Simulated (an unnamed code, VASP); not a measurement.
Sn2S3: VASP beside the unnamed code

```
CELL_PARAMETERS angstrom
3.65131 0.00000 0.00000
0.00000 6.05892 0.00000
0.00000 0.00000 24.48639
ATOMIC_POSITIONS crystal
Sn 0.50000 0.00000 0.30629
Sn 0.00000 0.00000 0.43543
Sn 0.50000 0.00000 0.56457
Sn 0.00000 0.00000 0.69371
S 0.00000 0.24324 0.34934
S 0.50000 0.75676 0.39238
S 0.50000 0.24324 0.47848
S 0.00000 0.75676 0.52152
S 0.00000 0.24324 0.60762
S 0.50000 0.75676 0.65066
```

Alike in both runs: task single point; functional PBEsol; k mesh 7 × 5 × 1; occupations gaussian, width 0.05 eV; collinear spin.

```csv
,VASP,unnamed code
version,VASP 6.6.1,unnamed code
potentials or method,"VASP PAW PBE potentials, release 64 (Sn_d, S)","scalar-relativistic, plane waves, PAW"
plane-wave cutoff (eV),400,420
valence electrons in the cell,92,92
```

```tsv
	VASP	unnamed code	unnamed code less VASP
gap on the k mesh at the Fermi level (eV)	1.56	1.57	+0.008
least direct gap on the mesh (eV)	1.64	1.65	+0.010
rms of the force components (eV/Å)	0.074	0.070	-0.0041
net moment per atom (μB)	0.00	0.00	0.000
```

VASP's potentials were made for PBE, not for PBEsol. The unnamed code's warnings: seeded moment not kept, xc potential rough in thin density.

How long it took:

- unnamed code: 148 s of wall time on 1 thread of an Intel Xeon Platinum 8259CL (Skylake/Cascade Lake), started by `dft run input.yaml --threads 1 --pin off --max-ram 2560MiB --backend cpu --events-out ev --progress --plain --runs-dir out`.

Each run was timed once on a shared host, so it is rough. A time includes anything else that the run computed. The unnamed code was a development build. These times show the scale of the cost.
